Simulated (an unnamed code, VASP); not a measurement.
**Ta2N: VASP beside the unnamed code**

The input INCAR:

```
PREC = Accurate ; ENCUT = 520
EDIFF = 1E-7 ; ISMEAR = 0
SIGMA = 0.15 ; LREAL = F
LASPH = T ; NELM = 60
ALGO = Normal ; ISIF = 2
LWAVE = F ; LCHARG = T
GGA = CA ; LELF = T
LVHAR = T ; NBANDS = 50
```

Contents of KPOINTS:

```
Automatic mesh
0
Gamma
  9 9 8
```

The input POSCAR:

```
Ta2N
1.0
    5.1282710815      0.0000000000      0.0000000000
   -2.5641355407      4.4412130340      0.0000000000
    0.0000000000      0.0000000000      5.0769883706
Ta N
6 3
Direct
    0.6908347477      0.6908347477      0.7526041962
    0.0000000000      0.3091652523      0.7526041962
    0.3091652523      0.0000000000      0.7526041962
    0.3091652523      0.3091652523      0.2473958038
    0.0000000000      0.6908347477      0.2473958038
    0.6908347477      0.0000000000      0.2473958038
    0.6666666667      0.3333333333      0.5000000000
    0.3333333333      0.6666666667      0.5000000000
    0.0000000000      0.0000000000      0.0000000000
```

Input for the unnamed code:

```yaml
crystal:
  lattice:
    - [5.1282710815, 0.0, 0.0]
    - [-2.5641355407, 4.441213034, 0.0]
    - [0.0, 0.0, 5.0769883706]
  atoms:
    - { symbol: Ta, position: [0.6908347477, 0.6908347477, 0.7526041962] }
    - { symbol: Ta, position: [0.0, 0.3091652523, 0.7526041962] }
    - { symbol: Ta, position: [0.3091652523, 0.0, 0.7526041962] }
    - { symbol: Ta, position: [0.3091652523, 0.3091652523, 0.2473958038] }
    - { symbol: Ta, position: [0.0, 0.6908347477, 0.2473958038] }
    - { symbol: Ta, position: [0.6908347477, 0.0, 0.2473958038] }
    - { symbol: "N", position: [0.6666666667, 0.3333333333, 0.5] }
    - { symbol: "N", position: [0.3333333333, 0.6666666667, 0.5] }
    - { symbol: "N", position: [0.0, 0.0, 0.0] }
basis:
  ecutwfc: 520.0
kpoints:
  mp_grid: { grid: [9, 9, 8] }
hamiltonian:
  xc: lda
  pseudopotentials: { kind: paw, paw: { folder: soft_1 } }
scf:
  occupations: { method: gaussian, width: 0.15 }
output:
  forces: true
  stress: true
  eigenvalues: true
```

Alike in both runs: task single point; functional LDA; k mesh 9 × 9 × 8; occupations gaussian, width 0.15 eV; no spin polarisation.

|  | VASP | unnamed code |
| --- | --- | --- |
| version | VASP 6.6.1 | unnamed code |
| potentials or method | VASP PAW LDA potentials, release 64 (Ta_pv, N), cutoff 520 eV | scalar-relativistic, plane waves, PAW |
| valence electrons in the cell | 81 | 93 |

|  | VASP | unnamed code | unnamed code less VASP |
| --- | --- | --- | --- |
| gap on the k mesh at the Fermi level (eV) | none | none | - |
| pressure (GPa) | 8.1 | 6.4 | -1.66 |
| traceless stress, the component that is largest in VASP (GPa) | -12.49 | -12.54 | -0.046 |
| rms of the force components (eV/Å) | 2.061 | 2.041 | -0.0203 |

LDA's correlation is that of Perdew and Zunger in VASP and of Perdew and Wang (1992) in the unnamed code. Atom by atom the forces differ by 0.021 eV/Å (rms over components). A gap of «none» marks a metal or a gap that the smearing closes. VASP's potentials hold 81 valence electrons a cell and the unnamed code's 93, so a difference there can come from the potentials and not from the codes.

Neither program's run includes spin-orbit coupling.

Cost of the runs:

|  | VASP | unnamed code |
| --- | --- | --- |
| wall time | not given | 9.1 s |
| run on | 1 core | 4 threads |
| processor | Intel Xeon 6975P-C (Granite Rapids) | AMD EPYC 7R43 (Zen 3) |
| launch command | `mpirun -np 1 vasp_std > vasp.out` | `dft run input.yaml --threads 4 --pin off --max-ram 8192MiB --backend cpu --events-out ev --progress --plain --runs-dir out` |

Each run was timed once on a host shared with other jobs, which can slow it. A time includes anything else that the run computed. The unnamed code was a development build.
